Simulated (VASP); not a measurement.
Wanted: the native input for a VASP 6.6.1 run.

```yaml
Task: electric field gradients
Functional: PBE
Potentials_or_basis: VASP PAW PBE potentials, release 64 (B)
Cutoff: 520 eV
k_mesh: 18 × 18 × 18
Occupations: fermi-dirac, width 0.08 eV
Spin: no spin polarisation
Dipole_correction: no
Further_INCAR_settings: ALGO = Normal; EDIFF = 1e-08; NBANDS = 8
```

The structure of B lies in POSCAR:

```
B
1.0
   -1.1614417766      1.1614417766      1.1614417766
    1.1614417766     -1.1614417766      1.1614417766
    1.1614417766      1.1614417766     -1.1614417766
B
1
Direct
    0.0000000000      0.0000000000      0.0000000000
```

This cell differs from its parent crystal: volume scaled by 1.02.

One way to write it, as run:

INCAR

```
PREC = Accurate ; ENCUT = 520
EDIFF = 1E-8 ; ISMEAR = -1
SIGMA = 0.08 ; LREAL = F
LASPH = T ; NELM = 100
ALGO = Normal ; ISIF = 2
LWAVE = F ; LCHARG = F
GGA = PE ; LEFG = T
NBANDS = 8
```

KPOINTS

```
regular mesh
0
Gamma
  18 18 18
```

Potentials or basis: VASP PAW PBE potentials, release 64 (B).

Run with:

```console
$ cat potpaw_PBE.64/B/POTCAR > POTCAR
$ mpirun -np 1 vasp_std > vasp.out
```

It gave:

- Pressure: -4.5 GPa

Caveat: without QUAD_EFG the Cq values of the log hold for a quadrupole moment of 1 mb, not for the nuclei.

Run time: 8.6 s on 1 thread of Intel Xeon 6975P-C, with other jobs on the host, peak memory 0.11 GiB.
